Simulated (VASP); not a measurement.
Write the native input for VASP 6.6.1 that does the following.

```yaml
Task: single point
Functional: PBE
Potentials_or_basis: VASP PAW PBE potentials, release 64 (H, Si, Cl)
Cutoff: 400 eV
k_mesh: 2 × 2 × 1
Occupations: gaussian, width 0.02 eV
Spin: no spin polarisation
Dipole_correction: no
Further_INCAR_settings: LREAL = Auto; ALGO = Normal; EDIFF = 1e-06; NBANDS = 82; NELMDL = -8
```

The structure of Si21H8Cl4 lies in POSCAR:

```
Si21H8Cl4
1.0
    7.6791800000      0.0000000000      0.0000000000
    0.0000000000      7.6791800000      0.0000000000
    0.0000000000      0.0000000000     19.2555000000
H Si Cl
8 21 4
Direct
    0.4093920184      0.0000000000      0.0519332139
    0.0906079816      0.0000000000      0.0519332139
    0.9093920184      0.0000000000      0.0519332139
    0.5906079816      0.0000000000      0.0519332139
    0.4093920184      0.5000000000      0.0519332139
    0.0906079816      0.5000000000      0.0519332139
    0.9093920184      0.5000000000      0.0519332139
    0.5906079816      0.5000000000      0.0519332139
    0.2500000000      0.0000000000      0.0968814105
    0.7500000000      0.0000000000      0.0968814105
    0.2500000000      0.5000000000      0.0968814105
    0.7500000000      0.5000000000      0.0968814105
    0.2501731956      0.2503294623      0.1642504220
    0.7501033965      0.2503216489      0.1642693256
    0.2501067822      0.7494030613      0.1702524474
    0.7500591209      0.7493973315      0.1702814261
    0.0001924685      0.2416699439      0.2328364883
    0.5001313942      0.2415595155      0.2328789177
    0.0001646009      0.7535554577      0.2435209680
    0.5000493542      0.7535173026      0.2435612682
    0.0003611063      0.0111207186      0.3126319233
    0.5000279978      0.0110312559      0.3127213004
    0.0003497769      0.4902658878      0.3096272234
    0.5000640693      0.4901761646      0.3096385448
    0.2501354311      0.0615694644      0.3834334606
    0.7502778943      0.0619790134      0.3831173950
    0.2501888222      0.3457449884      0.3454439511
    0.7502607049      0.3460934631      0.3452173145
    0.5501164187      0.5656040098      0.5978422269
    0.3096248558      0.6099159025      0.5565839371
    0.6080500783      0.3076332369      0.5910019994
    0.7304945320      0.7066311768      0.5441660305
    0.5515588904      0.6410539927      0.6993204539
```

One way to write it, as run:

INCAR

```
PREC     = Accurate       # precision mode
ENCUT    = 400            # plane-wave cutoff, eV
EDIFF    = 1E-6           # SCF threshold, eV
ISMEAR   = 0              # smearing method
SIGMA    = 0.02           # smearing width, eV
LREAL    = Auto         
LASPH    = True           # aspherical terms in the spheres
NELM     = 120            # most SCF steps
ALGO     = Normal         # electronic algorithm
ISIF     = 2              # what is computed and relaxed
LWAVE    = False          # write WAVECAR
LCHARG   = False          # write CHGCAR
GGA      = PE             # functional
NBANDS   = 82             # bands
GGA_COMPAT= False        
NELMDL   = -8
```

KPOINTS

```
regular mesh
0
Gamma
  2 2 1
```

Potentials or basis: VASP PAW PBE potentials, release 64 (H, Si, Cl).

The run is started by

```bash
$ cat potpaw_PBE.64/H/POTCAR potpaw_PBE.64/Si/POTCAR potpaw_PBE.64/Cl/POTCAR > POTCAR
$ mpirun -np 1 vasp_std > vasp.out
```

It gave:

| Property | Result |
| --- | --- |
| Largest force | 0.638 eV/Å |
| Band gap on the k mesh | 0.72 eV (least direct gap 0.80 eV) |

Caveat: there is no dipole correction, which matters where the two faces differ.

Wall time 17 min on 1 thread of Oxide Virtual Turin-like Processor, with other jobs on the host, peak memory 0.67 GiB.
